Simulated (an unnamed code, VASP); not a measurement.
MgSbP in VASP and in the unnamed code

File INCAR:

```
ALGO     = Normal         # electronic algorithm
EDIFF    = 1E-6           # SCF threshold, eV
ENCUT    = 520            # plane-wave cutoff, eV
GGA      = PE             # functional
ISIF     = 2              # what is computed and relaxed
ISMEAR   = 0              # smearing method
LASPH    = True           # aspherical terms in the spheres
LCHARG   = False          # write CHGCAR
LREAL    = False          # projectors in reciprocal space
LWAVE    = False          # write WAVECAR
NBANDS   = 21             # bands
NELM     = 100            # most SCF steps
PREC     = Accurate       # precision mode
SIGMA    = 0.1            # smearing width, eV
```

Contents of KPOINTS:

```
k-points
0
Gamma
  6 6 4
```

The input POSCAR:

```
MgSbP
1.0
    3.6703914200      0.0000000000      0.0000000000
   -1.8351957100      3.1786522200      0.0000000000
    0.0000000000      0.0000000000      6.1156885900
Mg Sb P
2 2 2
Direct
    0.3333333300      0.6666666700      0.2500000000
    0.6666666700      0.3333333300      0.7500000000
    0.3333333300      0.6666666700      0.6146058900
    0.6666666700      0.3333333300      0.3853941100
    0.0000000000      0.0000000000      0.8025568000
    0.0000000000      0.0000000000      0.1974432000
```

Input for the unnamed code:

```yaml
crystal:
  lattice:
    - [3.67039142, 0.0, 0.0]
    - [-1.83519571, 3.17865222, 0.0]
    - [0.0, 0.0, 6.11568859]
  atoms:
    - { symbol: Mg, position: [0.33333333, 0.66666667, 0.25] }
    - { symbol: Mg, position: [0.66666667, 0.33333333, 0.75] }
    - { symbol: Sb, position: [0.33333333, 0.66666667, 0.61460589] }
    - { symbol: Sb, position: [0.66666667, 0.33333333, 0.38539411] }
    - { symbol: P, position: [0.0, 0.0, 0.8025568] }
    - { symbol: P, position: [0.0, 0.0, 0.1974432] }
basis:
  ecutwfc: 420
kpoints:
  mp_grid: { grid: [6, 6, 4] }
hamiltonian:
  xc: pbe
scf:
  occupations: { method: gaussian, width: 0.1 }
  lower_state_search: "off"
output:
  forces: true
  stress: true
  eigenvalues: true
```

Alike in both runs: task single point; functional PBE; k mesh 6 × 6 × 4; occupations gaussian, width 0.1 eV; no spin polarisation.

|  | VASP | unnamed code |
| --- | --- | --- |
| version | VASP 6.6.1 | unnamed code |
| potentials or method | VASP PAW PBE potentials, release 64 (Mg, Sb, P) | scalar-relativistic, plane waves, PAW |
| plane-wave cutoff (eV) | 520 | 420 |
| valence electrons in the cell | 24 | 60 |

VASP gave:

* gap on the k mesh at the Fermi level (eV): none
* rms of the force components (eV/Å): 4.021

Problem. Estimate the unnamed code's values.

Solution. gap on the k mesh at the Fermi level (eV): none; rms of the force components (eV/Å): 3.922.

Atom by atom the forces differ by 0.119 eV/Å (rms over components). A gap of «none» marks a metal or a gap that the smearing closes. With one functional, cell and mesh, what is left measures potentials, basis and numerics. VASP's potentials hold 24 valence electrons a cell and the unnamed code's 60, so a difference there can come from the potentials and not from the codes.

Neither program's run includes spin-orbit coupling.

Time and hardware:

|  | VASP | unnamed code |
| --- | --- | --- |
| wall time | not given | 3.8 s |
| run on | 1 core | 1 thread |
| processor | Intel Xeon Platinum 8259CL (Skylake/Cascade Lake) | Arm Neoverse V2 |
| launch command | `mpirun -np 1 vasp_std > vasp.out` | `dft run input.yaml --threads 1 --pin off --max-ram 2560MiB --backend cpu --events-out ev --progress --plain --runs-dir out` |

Each run was timed once on a host shared with other jobs, which can slow it. A run may also have computed things that aren't shown. The unnamed code was a development build.
